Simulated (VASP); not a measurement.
# WSe2 in VASP: single point with PBEsol+D4

Aim: the single point of WSe2 with PBEsol+D4.

Program: VASP 6.6.1. These are calculated values, not measurements. Logs are shortened: lines on timing, memory, paths and dates and some standing lists are left out, and cuts for length are marked.

### 1 The cell of the first run

The cell holds a sheet with vacuum, 3 atoms: a = 3.250 Å, b = 3.250 Å, c = 30.520 Å, α = 90.00°, β = 90.00°, γ = 120.00°.

### 2 Single point, PBEsol+D4

INCAR

```
SYSTEM = WSe2
ALGO     = Normal         ! electronic algorithm
DIPOL    = 0.5 0.5 0.284
EDIFF    = 1E-6           ! SCF threshold, eV
ENCUT    = 400            ! plane-wave cutoff, eV
GGA      = PS             ! functional
GGA_COMPAT= .False.      
IDIPOL   = 3            
ISIF     = 2              ! what is computed and relaxed
ISMEAR   = 0              ! smearing method
IVDW     = 13             ! dispersion correction
LASPH    = .True.         ! aspherical terms in the spheres
LCHARG   = .True.         ! write CHGCAR
LDIPOL   = .True.       
LELF     = .True.         ! ELF
LREAL    = .False.        ! projectors in reciprocal space
LVACPOTAV= .True.       
LVHAR    = .True.       
LWAVE    = .False.        ! write WAVECAR
NBANDS   = 20             ! bands
NELM     = 120            ! most SCF steps
NELMDL   = -8           
PREC     = Accurate       ! precision mode
SIGMA    = 0.03           ! smearing width, eV
```

KPOINTS

```
k-points
0
Gamma
  12 12 1
  0 0 0
```

POSCAR

```
WSe2
1.0
    3.2499136865      0.0000000000      0.0000000000
   -1.6249568432      2.8145078126      0.0000000000
    0.0000000000      0.0000000000     30.5199999966
Se W
2 1
Direct
    0.6666666667      0.3333333333      0.2294236835
    0.6666666667      0.3333333333      0.3393836560
    0.3333333333      0.6666666667      0.2844036698
```

Potentials or basis: VASP PAW PBE potentials, release 64 (Se, W_sv).

Launch:

```
$ cat potpaw_PBE.64/Se/POTCAR potpaw_PBE.64/W_sv/POTCAR > POTCAR
$ mpirun -np 1 vasp_std > vasp.out
```

OUTCAR:

```text
SYSTEM = WSe2
   EDIFF = 1E-6
   ENCUT = 400
   GGA = PS
   ISIF = 2
   ISMEAR = 0
   IVDW = 13
   LASPH = .True.
   LREAL = .False.
   NELM = 120
   NELMDL = -8
   PREC = Accurate

 ion  position               nearest neighbor table
   1  0.667  0.333  0.229-   3 2.52   3 2.52   3 2.52
   2  0.667  0.333  0.339-   3 2.52   3 2.52   3 2.52
   3  0.333  0.667  0.284-   2 2.52   2 2.52   2 2.52   1 2.52   1 2.52   1 2.52

  LATTYP: Found a hexagonal cell.
 ALAT       =     3.2499136865
 C/A-ratio  =     9.3910186364

  Lattice vectors:

 A1 = (   3.2499136865,   0.0000000000,   0.0000000000)
 A2 = (  -1.6249568432,   2.8145078126,   0.0000000000)
 A3 = (   0.0000000000,   0.0000000000,  30.5199999966)

Analysis of symmetry for initial positions (statically):
=====================================================================
 Subroutine PRICEL returns:
 Original cell was already a primitive cell.

 Routine SETGRP: Setting up the symmetry group for a
 hexagonal supercell.

 Subroutine GETGRP returns: Found 12 space group operations
 (whereof  6 operations were pure point group operations)
 out of a pool of 24 trial point group operations.

The static configuration has the point symmetry C_3v.
 The point group associated with its full space group is D_3h.

Analysis of symmetry for dynamics (positions and initial velocities):
=====================================================================
 Subroutine PRICEL returns:
 Original cell was already a primitive cell.

 Routine SETGRP: Setting up the symmetry group for a
 hexagonal supercell.

 Subroutine GETGRP returns: Found 12 space group operations
 (whereof  6 operations were pure point group operations)
 out of a pool of 24 trial point group operations.

The dynamic configuration has the point symmetry C_3v.
 The point group associated with its full space group is D_3h.

 Subroutine INISYM returns: Found 12 space group operations
 (whereof  6 operations are pure point group operations),
 and found     1 'primitive' translations

----------------------------------------------------------------------------------------

                                     Primitive cell

  volume of cell :     279.1636

  direct lattice vectors                    reciprocal lattice vectors
     3.249913686  0.000000000  0.000000000     0.307700480  0.177650955  0.000000000
    -1.624956843  2.814507813  0.000000000     0.000000000  0.355301909  0.000000000
     0.000000000  0.000000000 30.519999997     0.000000000  0.000000000  0.032765400

  length of vectors
     3.249913686  3.249913686 30.519999997     0.355301909  0.355301909  0.032765400

  position of ions in fractional coordinates (direct lattice)
     0.666666667  0.333333333  0.229423684
     0.666666667  0.333333333  0.339383656
     0.333333333  0.666666667  0.284403670

  ion indices of the primitive-cell ions
   primitive index   ion index
                 1           1
                 2           2
                 3           3

----------------------------------------------------------------------------------------

 KPOINTS: k-points

Automatic generation of k-mesh.
 Grid dimensions read from file:
 generate k-points for:   12   12    1

 Generating k-lattice:

  Cartesian coordinates                     Fractional coordinates (reciprocal lattice)
     0.025641707  0.014804246  0.000000000     0.083333333 -0.000000000  0.000000000
     0.000000000  0.029608492  0.000000000     0.000000000  0.083333333  0.000000000
     0.000000000  0.000000000  0.032765400     0.000000000  0.000000000  1.000000000

  Length of vectors
     0.029608492  0.029608492  0.032765400

  Shift w.r.t. Gamma in fractional coordinates (k-lattice)
     0.000000000  0.000000000  0.000000000

 Subroutine IBZKPT returns following result:
 ===========================================

 Found     19 irreducible k-points:

 Following reciprocal coordinates:
            Coordinates               Weight
  0.000000  0.000000  0.000000      1.000000
  0.083333  0.000000  0.000000      6.000000
  0.166667  0.000000  0.000000      6.000000
  0.250000 -0.000000  0.000000      6.000000
  0.333333  0.000000  0.000000      6.000000
  0.416667 -0.000000  0.000000      6.000000
[... 11 lines left out ...]
  0.333333  0.250000  0.000000     12.000000
  0.333333  0.333333  0.000000      2.000000
   k-points           NKPTS =     19   k-points in BZ     NKDIM =     19   number of bands    NBANDS=     20
   number of dos      NEDOS =    301   number of ions     NIONS =      3
   total plane-waves  NPLWV = 115200
   dimension x,y,z NGX =    24 NGY =   24 NGZ =  200
   dimension x,y,z NGXF=    48 NGYF=   48 NGZF=  400
   ions per type =               2   1
   NGX,Y,Z   is equivalent  to a cutoff of  12.28, 12.28, 10.89 a.u.
   NGXF,Y,Z  is equivalent  to a cutoff of  24.55, 24.55, 21.79 a.u.
 SYSTEM =  WSe2
   PREC   = accura    normal or accurate (medium, high low for compatibility)
   ISTART =      0    job   : 0-new  1-cont  2-samecut
   ICHARG =      2    charge: 1-file 2-atom 10-const
   ISPIN  =      1    spin polarized calculation?
   LNONCOLLINEAR =      F non collinear calculations
   LSORBIT =      F    spin-orbit coupling
   LASPH  =      T    aspherical Exc in radial PAW
   ENCUT  =  400.0 eV  29.40 Ry    5.42 a.u.   5.30  5.30 49.77*2*pi/ulx,y,z
   NELM   =    120;   NELMIN=  2; NELMDL= -8     # of ELM steps
   EDIFF  = 0.1E-05   stopping-criterion for ELM
   LREAL  =      F    real-space projection
   EDIFFG = 0.1E-04   stopping-criterion for IOM
   NSW    =      0    number of steps for IOM
   IBRION =     -1    ionic relax: 0-MD 1-quasi-New 2-CG
   NFREE  =      0    steps in history (QN), initial steepest desc. (CG)
   ISIF   =      2    stress and relaxation
   ISYM   =      2    0-nonsym 1-usesym 2-fastsym
   POTIM  = 0.5000    time-step for ionic-motion
   TEBEG  =    0.0;   TEEND  =   0.0 temperature during run
   PSTRESS=    0.0 pullay stress
   NELECT =      26.0000    total number of electrons
   NUPDOWN=      -1.0000    fix difference up-down
   EMIN   =  10.00;   EMAX   =-10.00  energy-range for DOS
   EFERMI =   0.00;   METHOD = LEGACY
   ISMEAR =     0;   SIGMA  =   0.03  broadening in eV -4-tet -1-fermi 0-gaus
   EFERMI_NEDOS =   21; number of points for ismear=-14 and -15
   IALGO  =     38    algorithm
   IMIX   =      4    mixing-type and parameters
     AMIX     =   0.40;   BMIX     =  1.00
     AMIX_MAG =   1.60;   BMIX_MAG =  1.00
  volume/ion in A,a.u.               =      93.05       627.96
  Fermi-wavevector in a.u.,A,eV,Ry     =   0.742073  1.402314  7.492342  0.550672
  Thomas-Fermi vector in A             =   1.836864
   LORBIT       =      0    0 simple, 1 ext, 2 COOP (PROOUT), +10 PAW based schemes
   GGA     = PS    functional components
   LHFCALC =     F    Hartree Fock is set to
   AEXX    =    0.0000 exact exchange contribution
   IVDW    =    13    specifies the selected vdW correction
   LEPSILON=     F    determine dielectric tensor
   LRPA    =     F    only Hartree local field effects (RPA)
 non-spin polarized calculation
 Gauss-broadening in eV      SIGMA  =   0.03
  energy-cutoff  :      400.00
  volume of cell :      279.16
 maximum number of plane-waves:      5105
 NGX is ok and might be reduce to    24

 dipolmoment           0.000000      0.000000     -0.000017 electrons x Angstroem

 number of electron      26.0000002 magnetization

 dipolmoment           0.000000      0.000000      0.000004 electrons x Angstroem

 Free energy of the ion-electron system (eV)
  ---------------------------------------------------
  ext. energy  EPLUGINS =         0.00000000
  ---------------------------------------------------
  free energy    TOTEN  =       -23.22936487 eV

  energy without entropy =      -23.22936487  energy(sigma->0) =      -23.22936487

 E-fermi :  -2.5358     XC(G=0):  -2.6842

 val. band max:       -2.7365541554   @ k =   0.3333   0.3333   0.0000
 cond. band min:      -1.0737947036   @ k =   0.1667   0.1667   0.0000
 fundamental gap:      1.6627594517
 Fermi energy:        -2.5357515803

 k-point     1 :       0.0000    0.0000    0.0000
  band No.  band energies     occupation
      1     -76.6562      2.00000
      2     -40.9375      2.00000
      3     -40.7656      2.00000
      4     -40.7656      2.00000
      5     -17.7063      2.00000
      6     -16.4053      2.00000
[... 12 lines left out ...]
     19       2.0684      0.00000
     20       2.4058      0.00000

 k-point     2 :       0.0833    0.0000    0.0000
  band No.  band energies     occupation
      1     -76.6553      2.00000
      2     -40.9340      2.00000
      3     -40.7839      2.00000
      4     -40.7698      2.00000
      5     -17.5952      2.00000
      6     -16.3490      2.00000
[... 12 lines left out ...]
     19       2.2103      0.00000
     20       2.5662      0.00000

 k-point     3 :       0.1667    0.0000    0.0000
  band No.  band energies     occupation
      1     -76.6530      2.00000
      2     -40.9244      2.00000
      3     -40.8335      2.00000
      4     -40.7815      2.00000
      5     -17.2760      2.00000
      6     -16.1876      2.00000
[... 12 lines left out ...]
     19       2.6126      0.00000
     20       2.9734      0.00000

 k-point     4 :       0.2500   -0.0000    0.0000
  band No.  band energies     occupation
      1     -76.6499      2.00000
      2     -40.9113      2.00000
      3     -40.9005      2.00000
      4     -40.7973      2.00000
      5     -16.7939      2.00000
      6     -15.9461      2.00000
[... 12 lines left out ...]
     19       3.2384      0.00000
     20       3.6151      0.00000

 k-point     5 :       0.3333    0.0000    0.0000
  band No.  band energies     occupation
      1     -76.6468      2.00000
      2     -40.9668      2.00000
      3     -40.8981      2.00000
      4     -40.8130      2.00000
      5     -16.2350      2.00000
      6     -15.6737      2.00000
[... 12 lines left out ...]
     19       3.9513      0.00000
     20       3.9816      0.00000

 k-point     6 :       0.4167   -0.0000    0.0000
  band No.  band energies     occupation
      1     -76.6445      2.00000
      2     -41.0148      2.00000
      3     -40.8885      2.00000
      4     -40.8245      2.00000
      5     -15.7495      2.00000
      6     -15.4480      2.00000
[... 12 lines left out ...]
     19       4.1994      0.00000
     20       4.2604      0.00000

 k-point     7 :       0.5000   -0.0000    0.0000
  band No.  band energies     occupation
      1     -76.6437      2.00000
      2     -41.0323      2.00000
      3     -40.8849      2.00000
      4     -40.8288      2.00000
      5     -15.5475      2.00000
      6     -15.3584      2.00000
[... 12 lines left out ...]
     19       4.3477      0.00000
     20       4.4387      0.00000
[... 162 lines left out ...]
 k-point    15 :       0.3333    0.1667    0.0000
  band No.  band energies     occupation
      1     -76.6437      2.00000
      2     -40.9989      2.00000
      3     -40.8849      2.00000
      4     -40.8631      2.00000
      5     -15.5821      2.00000
      6     -15.3526      2.00000
[... 12 lines left out ...]
     19       4.8962      0.00000
     20       5.1415      0.00000

 k-point    16 :       0.4167    0.1667    0.0000
  band No.  band energies     occupation
      1     -76.6429      2.00000
      2     -41.0105      2.00000
      3     -40.8819      2.00000
      4     -40.8704      2.00000
      5     -15.4043      2.00000
      6     -15.2700      2.00000
[... 12 lines left out ...]
     19       5.3383      0.00000
     20       5.6402      0.00000

 k-point    17 :       0.2500    0.2500    0.0000
  band No.  band energies     occupation
      1     -76.6437      2.00000
      2     -40.9831      2.00000
      3     -40.8849      2.00000
      4     -40.8792      2.00000
      5     -15.5933      2.00000
      6     -15.3507      2.00000
[... 12 lines left out ...]
     19       4.7585      0.00000
     20       5.1542      0.00000

 k-point    18 :       0.3333    0.2500    0.0000
  band No.  band energies     occupation
      1     -76.6425      2.00000
      2     -40.9864      2.00000
      3     -40.9060      2.00000
      4     -40.8801      2.00000
      5     -15.3212      2.00000
      6     -15.2166      2.00000
[... 12 lines left out ...]
     19       4.4711      0.00000
     20       5.7471      0.00000

 k-point    19 :       0.3333    0.3333    0.0000
  band No.  band energies     occupation
      1     -76.6421      2.00000
      2     -40.9654      2.00000
      3     -40.9382      2.00000
      4     -40.8784      2.00000
      5     -15.2230      2.00000
      6     -15.1637      2.00000
[... 12 lines left out ...]
     19       3.8583      0.00000
     20       5.9830      0.00000

------------------------ aborting loop because EDIFF is reached ----------------------------------------

  DFT-D4 for vdW energy calculation

  Edisp (eV):   -0.58293

  FORCE on cell =-STRESS in cart. coord.  units (eV):
  Direction    XX          YY          ZZ          XY          YZ          ZX
  --------------------------------------------------------------------------------------
  -------------------------------------------------------------------------------------
  Total       0.13004     0.13004     0.18892     0.00000     0.00000     0.00000
  in kB       0.74634     0.74634     1.08424     0.00000     0.00000     0.00000
  external pressure =        0.86 kB  Pullay stress =        0.00 kB

 VOLUME and BASIS-vectors are now :
 -----------------------------------------------------------------------------
  energy-cutoff  :      400.00
  volume of cell :      279.16
      direct lattice vectors                 reciprocal lattice vectors
     3.249913686  0.000000000  0.000000000     0.307700480  0.177650955  0.000000000
    -1.624956843  2.814507813  0.000000000     0.000000000  0.355301909  0.000000000
     0.000000000  0.000000000 30.519999997     0.000000000  0.000000000  0.032765400

 POSITION                                       TOTAL-FORCE (eV/Angst)
 -----------------------------------------------------------------------------------
      1.62496      0.93817      7.00201        -0.000000     -0.000000     -0.061857
      1.62496      0.93817     10.35799        -0.000000     -0.000000      0.061857
     -0.00000      1.87634      8.68000         0.000000      0.000000      0.000000
 -----------------------------------------------------------------------------------
    total drift:                                0.000000     -0.000000      0.000193

  FREE ENERGIE OF THE ION-ELECTRON SYSTEM (eV)
  ---------------------------------------------------
  free  energy   TOTEN  =       -23.8122994256 eV

  energy  without entropy=      -23.8122994256  energy(sigma->0) =      -23.81229943

 vacuum level on the upper side and lower side of the slab         2.384         2.384
```

Run time: 2.4 min. Hardware: 1 thread of Intel Xeon (Emerald Rapids), shared host; peak memory 0.36 GiB.

Results:

```yaml
Free_energy: -23.8123 eV
Largest_force: 0.062 eV/Å
Band_gap_on_the_k_mesh: 1.66 eV (least direct gap 1.77 eV)
Dispersion_energy_per_atom: -0.194 eV
```

Forces on the atoms (eV/Å):
```
Se   0.000  0.000 -0.062
Se   0.000  0.000  0.062
W    0.000  0.000  0.000
```

Caveat: the PAW data sets were made with another functional, which shifts forces and pressure a little; spin-orbit coupling is left out, which moves the levels of the heavy elements.
